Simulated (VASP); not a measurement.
Write the native input for VASP 6.6.1 that does the following.

```yaml
Task: single point
Functional: PBE
Potentials_or_basis: VASP PAW PBE potentials, release 64 (Ni)
Cutoff: 520 eV
k_mesh: 5 × 5 × 1
Occupations: fermi-dirac, width 0.03 eV
Spin: collinear spin, ferromagnetic start
Starting_moments: "[0.8, 0.8, 0.8] μB"
Dipole_correction: no
Further_INCAR_settings: ALGO = Normal; EDIFF = 1e-06; NBANDS = 26; NELMDL = -8
```

The structure of Ni lies in POSCAR:

```
Ni
1.0
    2.4900000000      0.0000000000      0.0000000000
   -1.2450000000      2.1564030000      0.0000000000
    0.0000000000      0.0000000000     17.0661530000
Ni
3
Direct
    0.9964630000      0.9965560000      0.3835260000
    0.3264520000      0.6662370000      0.4968260000
    0.6699700000      0.3339420000      0.6210350000
```

The input as run:

INCAR

```
SYSTEM = Ni
PREC     = Accurate       ! precision mode
ENCUT    = 520            ! plane-wave cutoff, eV
EDIFF    = 1E-6           ! SCF threshold, eV
ISMEAR   = -1             ! smearing method
SIGMA    = 0.03           ! smearing width, eV
LREAL    = .FALSE.        ! projectors in reciprocal space
LASPH    = .TRUE.         ! aspherical terms in the spheres
NELM     = 200            ! most SCF steps
ALGO     = Normal         ! electronic algorithm
ISIF     = 2              ! what is computed and relaxed
LWAVE    = .FALSE.        ! write WAVECAR
LCHARG   = .FALSE.        ! write CHGCAR
ISPIN    = 2              ! spin polarisation
MAGMOM   = 0.8 0.8 0.8    ! initial moments
LORBIT   = 11             ! projections on sites
LMAXMIX  = 4              ! l up to which the mixer works
GGA      = PE             ! functional
NBANDS   = 26             ! bands
GGA_COMPAT= .FALSE.      
NELMDL   = -8
```

KPOINTS

```
Automatic mesh
0
G
  5 5 1
  0 0 0
```

Potentials or basis: VASP PAW PBE potentials, release 64 (Ni).

Run with:

```console
$ cat potpaw_PBE.64/Ni/POTCAR > POTCAR
$ mpirun -np 1 vasp_std > vasp.out
```

It gave:

The largest force is 0.845 eV/Å, the net moment is 2.16 μB per cell and the site moments are Ni +0.74, +0.79, +0.70 μB. The valence electrons inside the program's atomic spheres are Ni 9.22, 9.30, 9.14.

Caveat: the k points lie up to 0.58 Å⁻¹ apart; there is no dipole correction, which matters where the two faces differ.

Wall time 3.9 min on 1 thread of Intel Xeon 8481C (shared host), peak memory 0.26 GiB.
